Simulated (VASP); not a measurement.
Set up this calculation in VASP 6.6.1, as the native input.

- Task: single point
- Functional: PBE
- Potentials or basis: VASP PAW PBE potentials, release 64 (B, Ge_d, N)
- Cutoff: 520 eV
- k mesh: 1 × 1 × 1
- Occupations: fermi-dirac, width 0.01 eV
- Spin: collinear spin
- Fixed moment: 2 μB
- Dipole correction: no
- Further INCAR settings: LREAL = Auto; ALGO = Normal; EDIFF = 1e-06; NBANDS = 103

The structure of GeB16N18 (a cell with a defect) lies in POSCAR:

```
GeB16N18
1.0
    7.4650312844      0.0000000000      0.0000000000
   -3.7325156422      6.4649067324      0.0000000000
    0.0000000000      0.0000000000      6.4954828762
B Ge N
16 1 18
Direct
    0.0976836184      0.2241067214      0.2645744228
    0.0986831941      0.5549176896      0.2509387011
    0.2305198570      0.4467912487      0.7821656825
    0.0973626126      0.8846057092      0.2593083307
    0.2265483869      0.7688338348      0.7529620210
    0.4387464349      0.2253857001      0.2524854873
    0.5753423479      0.1150484017      0.7358214811
    0.4338092448      0.5557123754      0.2465611640
    0.4334172770      0.8887501477      0.2417341399
    0.5621738761      0.7750605656      0.7588169263
    0.7660532044      0.2224451024      0.2443317211
    0.8933150928      0.1047533463      0.7717410217
    0.7656706998      0.5546774599      0.2431405071
    0.8916852768      0.4375973993      0.7960390476
    0.7658390273      0.8882677042      0.2516052973
    0.8822921972      0.7592107698      0.7483146856
    0.2480132061      0.1225583653      0.6361472204
    0.1135085739      0.2273008485      0.7613731047
    0.2112313297      0.1115934135      0.2906679048
    0.1169236950      0.5530581747      0.7961457675
    0.2101564516      0.4445035470      0.2562030362
    0.1023195373      0.8582170316      0.7099015320
    0.2102511433      0.7780230320      0.2472976031
    0.5173613301      0.2492912889      0.6403979017
    0.5433885639      0.1107797746      0.2316762738
    0.4463100372      0.5597508745      0.7734907133
    0.5435920815      0.4449293785      0.2399214253
    0.4505961369      0.8891423064      0.7506225413
    0.5438709300      0.7782396154      0.2469955980
    0.7873184807      0.2150560853      0.7974668299
    0.8770701001      0.1115031648      0.2565796402
    0.7840427122      0.5473517677      0.7956488047
    0.8766526774      0.4443333693      0.2526100069
    0.7846937375      0.8840657090      0.7489628708
    0.8771527460      0.7779811252      0.2507737475
```

One way to write it, as run:

INCAR

```
SYSTEM = GeB16N18
  PREC = Accurate
  ENCUT = 520
  EDIFF = 1E-6
  ISMEAR = -1
  SIGMA = 0.01
  LREAL = Auto
  LASPH = .True.
  NELM = 200
  ALGO = Normal
  ISIF = 2
  LWAVE = .False.
  LCHARG = .False.
  ISPIN = 2
  MAGMOM = 0 0 0.01 0 0 0 0.01 0 0 0 0 0 0 0 0 0.01 0 0.01 0 0.06 0 0.04 0 0.29 0 0.37 0 0.06 0 0.01 0 0.39 0 0.01 0
  LORBIT = 11
  NUPDOWN = 2.0
  GGA = PE
  NBANDS = 103
  GGA_COMPAT = .False.
```

KPOINTS

```
Automatic mesh
0
Gamma
  1 1 1
  0 0 0
```

Potentials or basis: VASP PAW PBE potentials, release 64 (B, Ge_d, N).

Launch:

```console
$ cat potpaw_PBE.64/B/POTCAR potpaw_PBE.64/Ge_d/POTCAR potpaw_PBE.64/N/POTCAR > POTCAR
$ mpirun -np 1 vasp_gam > vasp.out
```

Results of the run:

- Pressure: 11.9 GPa
- Largest force: 0.796 eV/Å
- Net moment: 2.00 μB per cell
- Site moments: B -0.00, +0.01, +0.00 (each value once); Ge +0.02; N +0.01, +0.00, +0.07, +0.05, +0.36, +0.46, -0.00, +0.48 (each value once) μB
- Valence electrons inside the program's atomic spheres: B 2.20, 2.28, 2.19, 2.24, 2.17, 2.21, 2.22, 2.25 (each value once); Ge 12.85; N 4.02, 3.99, 4.05, 4.00, 4.06, 3.78, 3.87, 4.07, 4.08, 3.85, 4.04 (each value once)

Caveat: the k points lie up to 0.97 Å⁻¹ apart, too coarse for converged energies, forces and pressures; the total moment is fixed, so each spin has its own Fermi level and the state may be an excited one.

It took 3.2 min on 1 thread of Intel(R) Xeon(R) Processor (Emerald Rapids), with other jobs on the host, peak memory 0.49 GiB.
